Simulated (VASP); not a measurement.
Runs of VASP 6.6.1 on SnTe. The structure is that of space group F-43m (No. 216), or close to it. The cells are those of the table. 

| task | cell | gap on the mesh (eV) | pressure (GPa) |
| --- | --- | --- | --- |
| single point | a = 4.682 Å, angles 60.0°, 2 atoms | none | 8.0 |
| relaxation of cell and atoms | relaxed to 6 GPa from a = 5.107 Å, angles 60.0°, 2 atoms | none | 6.0 |
| single point | a = 5.008 Å, angles 60.0°, 2 atoms | 0.08 | (a) |
| single point | a = 4.812 Å, angles 60.0°, 2 atoms | none | 4.0 |

Alike in all rows: level PBEsol; potentials or basis VASP PAW PBE potentials, release 64 (Sn_d, Te); no spin polarisation; k mesh 6 × 6 × 6; cutoff (eV) 500; smearing fermi-dirac 0.05 eV.

Task: Fill in the values left out.

Result: (a) 0.0.

Caveats: semilocal functionals underestimate gaps, and a narrow one can read as zero; the PAW data sets were made with another functional, which shifts forces and pressure a little; spin-orbit coupling is left out, which moves the levels of the heavy elements; the cell stands under pressure (at least some runs); the cell is relaxed towards a set pressure, so the run minimises the enthalpy, not the energy (at least some runs); the smearing spreads over this small gap (at least some runs).

A k mesh can miss the band edges, and the runs leave out spin-orbit coupling on Sn, Te.

A gap of «none» marks levels without a gap at the run's occupations.

Wall time of the runs with 2 atoms in the input: PBEsol single point (3 runs), 10 to 38 s each; PBEsol cell relaxation, 97 s. They ran on one MPI rank of Intel Xeon (Emerald Rapids) or Intel Xeon 8481C. Launch command: `mpirun -np 1 vasp_std > vasp.out`. The times give a sense of scale, and aren't a controlled comparison. The hosts were shared with other jobs.
